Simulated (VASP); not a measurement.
Wanted: the native input for a VASP 6.6.1 run.

- Task: single point
- Functional: PBE
- Potentials or basis: VASP PAW PBE potentials, release 64 (Cu, H)
- Cutoff: 520 eV
- k mesh: 5 × 5 × 1
- Occupations: gaussian, width 0.1 eV
- Spin: no spin polarisation
- Dipole correction: yes
- Further INCAR settings: ALGO = Normal; EDIFF = 1e-06; NBANDS = 78

The structure of Cu12H lies in POSCAR:

```
Cu12H
1.0
    5.1319544695      0.0000000000      0.0000000000
    0.0000000000      5.1319544695      0.0000000000
    0.0000000000      0.0000000000     19.0279316189
Cu H
12 1
Direct
    0.2500000000      0.2500000000      0.2102172785
    0.2500000000      0.7500000000      0.2102172785
    0.7500000000      0.2500000000      0.2102172785
    0.7500000000      0.7500000000      0.2102172785
    0.0000000000      0.0000000000      0.3029241302
    0.0000000000      0.5000000000      0.3029241302
    0.5000000000      0.0000000000      0.3029241302
    0.5000000000      0.5000000000      0.3029241302
    0.2500000000      0.2500000000      0.3956253244
    0.2500000000      0.7500000000      0.3956253244
    0.7500000000      0.2500000000      0.3956253244
    0.7500000000      0.7500000000      0.3956253244
    0.3333333333      0.5000000000      0.4470249405
```

The input as run:

INCAR

```
ALGO = Normal
DIPOL = 0.5 0.5 0.314
EDIFF = 1E-6
ENCUT = 520
GGA = PE
IDIPOL = 3
ISIF = 2
ISMEAR = 0
LASPH = True
LCHARG = False
LDIPOL = True
LREAL = False
LWAVE = False
NBANDS = 78
NELM = 60
PREC = Accurate
SIGMA = 0.1
```

KPOINTS

```
k-points
0
Gamma
  5 5 1
```

Potentials or basis: VASP PAW PBE potentials, release 64 (Cu, H).

The run is started by

```bash
$ cat potpaw_PBE.64/Cu/POTCAR potpaw_PBE.64/H/POTCAR > POTCAR
$ mpirun -np 1 vasp_std > vasp.out
```

Results of the run:

```json
{
  "Largest force": "0.343 eV/Å",
  "Band gap on the k mesh": "zero (an odd number of electrons rules out a gap without spin polarisation)"
}
```

It took 8.6 min on 1 thread of AMD EPYC 9R45 96-Core Processor (Zen 5), with other jobs on the host, peak memory 0.6 GiB.
